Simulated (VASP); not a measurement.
Crystal: ZrB.

```xyz
2
Lattice="0.0000 2.3250 2.3250 2.3250 0.0000 2.3250 2.3250 2.3250 0.0000" Properties=species:S:1:pos:R:3 pbc="T T T"
Zr    0.0000    0.0000    0.0000
B     2.3250    2.3250    2.3250
```

```yaml
Program: VASP 6.6.1
Task: relaxation of cell and atoms
Functional: BLYP
Potentials_or_basis: VASP PAW PBE potentials, release 64 (Zr_sv, B)
Cutoff: 600 eV
k_mesh: 10 × 10 × 10
Occupations: fermi-dirac, width 0.05 eV
Spin: no spin polarisation
```

At the start: pressure 42.3 GPa; volume 12.57 Å³/atom.

Q: Where does the relaxation end?

A: Over 17 steps the energy falls by 307.0 meV/atom and the volume is 15.30 Å³/atom (+21.7 %); space group Fm-3m (No. 225, to 0.1 Å) before and after.

The path:
| step | energy change (eV) | largest force (eV/Å) | pressure (GPa) | volume (Å³) |
| --- | --- | --- | --- | --- |
| 1 | 0.0000 | 0.0000 | 42.35 | 25.14 |
| 2 | 0.1225 | 0.0000 | -22.07 | 39.26 |
| 3 | -0.6127 | 0.0000 | -1.40 | 30.89 |
| 4 | -0.6140 | 0.0000 | -0.32 | 30.65 |
| 5 | -0.6140 | 0.0000 | 0.37 | 30.54 |
| 6 | -0.6140 | 0.0000 | 0.30 | 30.54 |
| 7 | -0.6140 | 0.0000 | 0.27 | 30.54 |
| 8 | -0.6140 | 0.0000 | 0.26 | 30.54 |
| 9 | -0.6140 | 0.0000 | 0.26 | 30.54 |
| 10 | -0.6140 | 0.0000 | 0.26 | 30.54 |
| 11 | -0.6140 | 0.0000 | 0.26 | 30.54 |
| 12 | -0.6140 | 0.0000 | 0.26 | 30.54 |
| 13 | -0.6140 | 0.0000 | 0.27 | 30.55 |
| 14 | -0.6140 | 0.0000 | 0.23 | 30.55 |
| 15 | -0.6140 | 0.0000 | 0.20 | 30.56 |
| 16 | -0.6140 | 0.0000 | 0.18 | 30.57 |
| 17 | -0.6140 | 0.0000 | -0.03 | 30.60 |

Final structure:
```
CELL_PARAMETERS angstrom
0.00000 2.48248 2.48248
2.48248 0.00000 2.48248
2.48248 2.48248 0.00000
ATOMIC_POSITIONS crystal
Zr 0.00000 0.00000 0.00000
B 0.50000 0.50000 0.50000
```

Caveat: the volume moved by over 15 % at a fixed basis, so the end points are rough; the PAW data sets were made with another functional, which shifts forces and pressure a little; an odd number of electrons without spin polarisation forces a metal; a magnetic or distorted state may lie lower.

Time and hardware: the BLYP cell relaxation behind this (2 atoms in its input) took 8 min on one MPI rank of virtual AMD Turin. Command: `mpirun -np 1 vasp_std > vasp.out`. The host was shared, so the time is rough.
